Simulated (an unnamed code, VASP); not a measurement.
# Two plane-wave programs on Al2P3

```xyz
10
Lattice="7.1625 0.0000 0.0000 0.0000 7.1625 0.0000 0.0000 0.0000 3.0017" Properties=species:S:1:pos:R:3 pbc="T T T"
Al    2.4875    6.0687    0.0000
Al    1.0938    2.4875    0.0000
Al    4.6750    1.0938    0.0000
Al    6.0687    4.6750    0.0000
P     0.0000    0.0000    0.0000
P     3.5812    3.5812    0.0000
P     1.0408    4.6220    1.5008
P     2.5404    1.0408    1.5008
P     6.1217    2.5404    1.5008
P     4.6220    6.1217    1.5008
```

Alike in both runs: functional PBE; k mesh 6 × 6 × 12; occupations gaussian, width 0.1 eV; no spin polarisation.

The unnamed code relaxed the structure, and its values are those at the end. VASP's run is a single point on that final structure, the one shown.

```csv
,VASP,unnamed code
version,VASP 6.6.1,unnamed code
potentials or method,"VASP PAW PBE potentials, release 64 (Al, P)","scalar-relativistic, plane waves, PAW"
plane-wave cutoff (eV),520,420
valence electrons in the cell,42,42
```

```csv
,VASP,unnamed code,unnamed code less VASP
gap on the k mesh at the Fermi level (eV),none,none,-
pressure (GPa),-0.1,0.0,+0.10
```

A gap of «none» marks a metal or a gap that the smearing closes.

How long it took:

|  | unnamed code | VASP |
| --- | --- | --- |
| wall time | 176 s | not given |
| run on | 1 thread | 1 core |
| processor | Intel Xeon 6975P-C (Granite Rapids) | AMD EPYC 7R13 |
| launch command | `dft run input.yaml --threads 1 --pin off --max-ram 2560MiB --backend cpu --events-out ev --progress --plain --runs-dir out` | `mpirun -np 1 vasp_std > vasp.out` |

Each run was timed once on a shared host, so it is rough. The unnamed code's time covers its whole relaxation, of 16 steps. The unnamed code was a development build.
